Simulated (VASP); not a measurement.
# GaAs (F-43m) in VASP: notebook

GaAs is run at these levels: r2SCAN; tasks: elastic constants.

All numbers are computed with VASP 6.6.1; they aren't measurements. Logs are shortened: lines on timing, memory, paths and dates and some standing lists are left out, and cuts for length are marked.

### 1 The cell of the first run

The structure is cubic, space group F-43m (No. 216). The conventional cell has a = 5.618 Å, b = 5.618 Å, c = 5.618 Å, α = 90.00°, β = 90.00°, γ = 90.00°. Ga (site symmetry -43m) has 4 As at 2.43 Å within 3.2 Å. As (site symmetry -43m) has 4 Ga at 2.43 Å within 3.2 Å.

### 2 Elastic constants, r2SCAN

File INCAR:

```
  PREC = Accurate
  ENCUT = 600
  EDIFF = 1E-8
  ISMEAR = 0
  SIGMA = 0.01
  LREAL = False
  LASPH = True
  NELM = 100
  ALGO = Normal
  ISIF = 3
  LWAVE = False
  LCHARG = False
  METAGGA = R2SCAN
  LMIXTAU = True
  IBRION = 6
  NFREE = 2
  POTIM = 0.015
  NSW = 1
```

File KPOINTS:

```
regular mesh
0
Gamma
  8 8 8
```

File POSCAR:

```
GaAs
1.0
    0.0000000000      2.8087681201      2.8087681201
    2.8087681201      0.0000000000      2.8087681201
    2.8087681201      2.8087681201      0.0000000000
Ga As
1 1
Direct
    0.0000000000      0.0000000000      0.0000000000
    0.7500000000      0.7500000000      0.7500000000
```

Potentials or basis: VASP PAW PBE potentials, release 64 (Ga_d, As).

Run with:

```bash
cat potpaw_PBE.64/Ga_d/POTCAR potpaw_PBE.64/As/POTCAR > POTCAR
mpirun -np 1 vasp_std > vasp.out
```

OUTCAR:

```text
PREC = Accurate
   ENCUT = 600
   EDIFF = 1E-8
   ISMEAR = 0
   LREAL = False
   LASPH = True
   NELM = 100
   ISIF = 3
   METAGGA = R2SCAN
   IBRION = 6
   NFREE = 2
   POTIM = 0.015
   NSW = 1

 ion  position               nearest neighbor table
   1  0.000  0.000  0.000-   2 2.43   2 2.43   2 2.43   2 2.43
   2  0.750  0.750  0.750-   1 2.43   1 2.43   1 2.43   1 2.43

  LATTYP: Found a face centered cubic cell.
 ALAT       =     5.6175362402

  Lattice vectors:

 A1 = (   0.0000000000,   2.8087681201,   2.8087681201)
 A2 = (   2.8087681201,   0.0000000000,   2.8087681201)
 A3 = (   2.8087681201,   2.8087681201,   0.0000000000)

Analysis of symmetry for initial positions (statically):
=====================================================================
 Subroutine PRICEL returns:
 Original cell was already a primitive cell.

 Routine SETGRP: Setting up the symmetry group for a
 face centered cubic supercell.

 Subroutine GETGRP returns: Found 24 space group operations
 (whereof 24 operations were pure point group operations)
 out of a pool of 48 trial point group operations.

The static configuration has the point symmetry T_d .

Analysis of symmetry for dynamics (positions and initial velocities):
=====================================================================
 Subroutine PRICEL returns:
 Original cell was already a primitive cell.

 Routine SETGRP: Setting up the symmetry group for a
 face centered cubic supercell.

 Subroutine GETGRP returns: Found 24 space group operations
 (whereof 24 operations were pure point group operations)
 out of a pool of 48 trial point group operations.

The dynamic configuration has the point symmetry T_d .

 Subroutine INISYM returns: Found 24 space group operations
 (whereof 24 operations are pure point group operations),
 and found     1 'primitive' translations

----------------------------------------------------------------------------------------

                                     Primitive cell
[... 719 lines left out ...]
  ext. energy  EPLUGINS =         0.00000000
  ---------------------------------------------------
  free energy    TOTEN  =       -27.04508262 eV

  energy without entropy =      -27.04508262  energy(sigma->0) =      -27.04508262

 E-fermi :   4.0243     XC(G=0): -10.3481

 val. band max:        3.9110808095   @ k =   0.0000   0.0000   0.0000
 cond. band min:       5.0157446439   @ k =   0.0000   0.0000   0.0000
 fundamental gap:      1.1046638344
 Fermi energy:         4.0242761556

 k-point     1 :       0.0000    0.0000    0.0000
  band No.  band energies     occupation
      1     -11.4109      2.00000
      2     -11.4092      2.00000
      3     -11.4070      2.00000
      4     -11.3137      2.00000
      5     -11.3137      2.00000
      6      -9.4918      2.00000
      7       3.8150      2.00000
      8       3.8641      2.00000
      9       3.9111      2.00000
     10       5.0157      0.00000
     11       7.8763      0.00000
     12       7.9074      0.00000
     13       7.9407      0.00000
[... 397 lines left out ...]
  FREE ENERGIE OF THE ION-ELECTRON SYSTEM (eV)
  ---------------------------------------------------
  free  energy   TOTEN  =       -27.0450826234 eV

  energy  without entropy=      -27.0450826234  energy(sigma->0) =      -27.04508262

 INTERNAL STRAIN TENSORS FROM STRAINED CELLS
 ============================================

 INTERNAL STRAIN TENSOR FOR ION    1 for displacements in x,y,z  (eV/Angst):
          X           Y           Z          XY          YZ          ZX
  --------------------------------------------------------------------------------
  x    -0.00000     0.00000    -0.00000     0.00000    -8.14200     0.00000
  y    -0.00000     0.00000    -0.00000     0.00000     0.00000    -8.14164
  z    -0.00000     0.00000     0.00000    -8.14114    -0.00000     0.00000

 INTERNAL STRAIN TENSORS FROM DISPLACED ATOMS
 ============================================

 INTERNAL STRAIN TENSOR FOR ION    1 for displacements in x,y,z  (eV/Angst):
          X           Y           Z          XY          YZ          ZX
  --------------------------------------------------------------------------------
  x     0.00000     0.00000     0.00000     0.00000    -8.17894     0.00000
  y    -0.00000     0.00000    -0.00000     0.00000     0.00000    -8.17894
  z     0.00000     0.00000     0.00000    -8.17894     0.00000     0.00000

 INTERNAL STRAIN TENSOR FOR ION    2 for displacements in x,y,z  (eV/Angst):
          X           Y           Z          XY          YZ          ZX
  --------------------------------------------------------------------------------
  x    -0.00000    -0.00000    -0.00000     0.00000     8.03475     0.00000
  y    -0.00000    -0.00000    -0.00000     0.00000     0.00000     8.03475
  z    -0.00000    -0.00000    -0.00000     8.03475     0.00000     0.00000

 Eigenvectors and eigenvalues of the dynamical matrix
 ----------------------------------------------------

   1 f  =    8.177671 THz    51.381820 2PiTHz  272.777733 cm-1    33.820113 meV
             X         Y         Z           dx          dy          dz
      0.000000  0.000000  0.000000     0.713660    0.000000    0.000000
      4.213152  4.213152  4.213152    -0.700492    0.000000    0.000000
[... 21 lines left out ...]
   6 f/i=    0.070851 THz     0.445172 2PiTHz    2.363344 cm-1     0.293017 meV
             X         Y         Z           dx          dy          dz
      0.000000  0.000000  0.000000    -0.143187   -0.205357    0.654228
      4.213152  4.213152  4.213152    -0.145879   -0.209218    0.666527

--------------------------------------------------------------------------------------------------------

 ELASTIC MODULI CONTR FROM IONIC RELAXATION (kBar)
 Direction    XX          YY          ZZ          XY          YZ          ZX
 --------------------------------------------------------------------------------
 XX          -0.0000     -0.0000     -0.0000      0.0000      0.0000     -0.0000
 YY          -0.0000     -0.0000     -0.0000      0.0000      0.0000      0.0000
 ZZ          -0.0000     -0.0000     -0.0000      0.0000      0.0000     -0.0000
 XY           0.0000      0.0000      0.0000   -240.2296      0.0000      0.0000
 YZ           0.0000      0.0000      0.0000      0.0000   -240.2296      0.0000
 ZX          -0.0000      0.0000     -0.0000      0.0000      0.0000   -240.2296
 --------------------------------------------------------------------------------

 TOTAL ELASTIC MODULI (kBar)
 Direction    XX          YY          ZZ          XY          YZ          ZX
 --------------------------------------------------------------------------------
 XX        1245.2945    567.0216    567.0216      0.0000      0.0000     -0.0000
 YY         567.0216   1245.2945    567.0216      0.0000      0.0000      0.0000
 ZZ         567.0216    567.0216   1245.2945     -0.0000      0.0000      0.0000
 XY           0.0000      0.0000     -0.0000    609.0166      0.0000      0.0000
 YZ           0.0000      0.0000      0.0000      0.0000    609.0166      0.0000
 ZX          -0.0000      0.0000      0.0000      0.0000      0.0000    609.0166
 --------------------------------------------------------------------------------
```

stdout:

```text
POSCAR found type information on POSCAR GaAs
 POSCAR found :  2 types and       2 ions
 scaLAPACK will be used
 -----------------------------------------------------------------------------
|                                                                             |
|                                                                             |
|     You enforced a specific xc type in the INCAR file but a different       |
|     I HOPE YOU KNOW WHAT YOU ARE DOING!                                     |
|                                                                             |
[... 33 lines left out ...]
 Finite differences progress:
 bond charge predicted
 Finite differences progress:
 bond charge predicted
 Finite differences progress:
 bond charge predicted
 Finite differences progress:
 bond charge predicted
 Finite differences progress:
 bond charge predicted
 Finite differences progress:
```

It took 2.1 h on 1 thread of Oxide Virtual Turin-like, shared host; peak memory 0.32 GiB.

What came out:

| Item | Value |
| --- | --- |
| Elastic constants C11, C12, C44 | 127, 59, 61 GPa |
| Voigt bulk modulus | 81 GPa |
| Highest phonon frequency at Γ, LO-TO splitting left out | 273 cm⁻¹ |

Phonon frequencies in cm⁻¹ (negative: imaginary):
```tsv
q point	frequencies
(0.000, 0.000, 0.000)	-2 -2 -2 273 273 273
```

Elastic tensor in Voigt notation (GPa, in the Cartesian axes of the cell as first typed):
```
127  59  59   0   0   0
 59 127  59   0   0   0
 59  59 127   0   0   0
  0   0   0  61   0   0
  0   0   0   0  61   0
  0   0   0   0   0  61
```

Clamped-ion elastic tensor (GPa):
```
127  59  59   0   0   0
 59 127  59   0   0   0
 59  59 127   0   0   0
  0   0   0  85   0   0
  0   0   0   0  85   0
  0   0   0   0   0  85
```

Note on the elastic constants: the cell is under a pressure of 2.1 GPa, the mean of the first three numbers on OUTCAR's first "in kB" line. With IBRION = 6, VASP's tables follow a convention in which the nine constants of the upper-left block (C11, C12, …, C33) lack the cell's pressure, while stability, moduli and sound speeds follow from the slopes of stress against strain, which include it. So 2.1 GPa was added to those nine, and the others, such as C44, are unchanged. That makes C11 127 GPa in place of 125, and the Voigt bulk modulus 81 GPa in place of 79. The table in the OUTCAR excerpt is as VASP printed it.

Caveat: the cell is under stress, which shifts elastic constants; the PAW data sets were made with another functional, which shifts forces and pressure a little.

### 3 Elastic constants, r2SCAN

This run uses another cell than the first one, of 19.62 Å³/atom.

File INCAR:

```
SYSTEM = GaAs
PREC = Accurate
ENCUT = 600
EDIFF = 1E-8
ISMEAR = 0
SIGMA = 0.01
LREAL = .False.
LASPH = .True.
NELM = 60
ALGO = Normal
ISIF = 3
LWAVE = .False.
LCHARG = .False.
METAGGA = R2SCAN
LMIXTAU = .True.
IBRION = 6
NFREE = 2
POTIM = 0.015
NSW = 1
```

File KPOINTS:

```
regular mesh
0
Gamma
  8 8 8
  0 0 0
```

File POSCAR:

```
GaAs
1.0
    0.0000000000      2.6969543542      2.6969543542
    2.6969543542      0.0000000000      2.6969543542
    2.6969543542      2.6969543542      0.0000000000
Ga As
1 1
Direct
    0.0000000000      0.0000000000      0.0000000000
    0.7500000000      0.7500000000      0.7500000000
```

Potentials or basis: VASP PAW PBE potentials, release 64 (Ga_d, As).

Run with:

```bash
cat potpaw_PBE.64/Ga_d/POTCAR potpaw_PBE.64/As/POTCAR > POTCAR
mpirun -np 1 vasp_std > vasp.out
```

Wall time 83 min (1 thread of Oxide Virtual Turin-like, shared host); peak memory 0.29 GiB.

Results (log left out):

| Property | Result |
| --- | --- |
| Elastic constants C11, C12, C44 | 177, 112, 72 GPa |
| Voigt bulk modulus | 134 GPa |
| Highest phonon frequency at Γ, LO-TO splitting left out | 319 cm⁻¹ |

Phonon frequencies in cm⁻¹ (negative: imaginary):
| q point | frequencies |
| --- | --- |
| (0.000, 0.000, 0.000) | -2 -2 -2 319 319 319 |

Elastic tensor in Voigt notation (GPa, in the Cartesian axes of the cell as first typed):
```
177 112 112   0   0   0
112 177 112   0   0   0
112 112 177   0   0   0
  0   0   0  72   0   0
  0   0   0   0  72   0
  0   0   0   0   0  72
```

Clamped-ion elastic tensor (GPa):
```
177 112 112   0   0   0
112 177 112   0   0   0
112 112 177   0   0   0
  0   0   0 128   0   0
  0   0   0   0 128   0
  0   0   0   0   0 128
```

Note on the elastic constants: here the cell is under a pressure of 15.1 GPa, so 15.1 GPa was added to the nine constants of the upper-left block (C11, C12, …, C33). That makes C11 177 GPa in place of 162, and the Voigt bulk modulus 134 GPa in place of 119.

Caveat: the cell is under stress, which shifts elastic constants; the PAW data sets were made with another functional, which shifts forces and pressure a little.
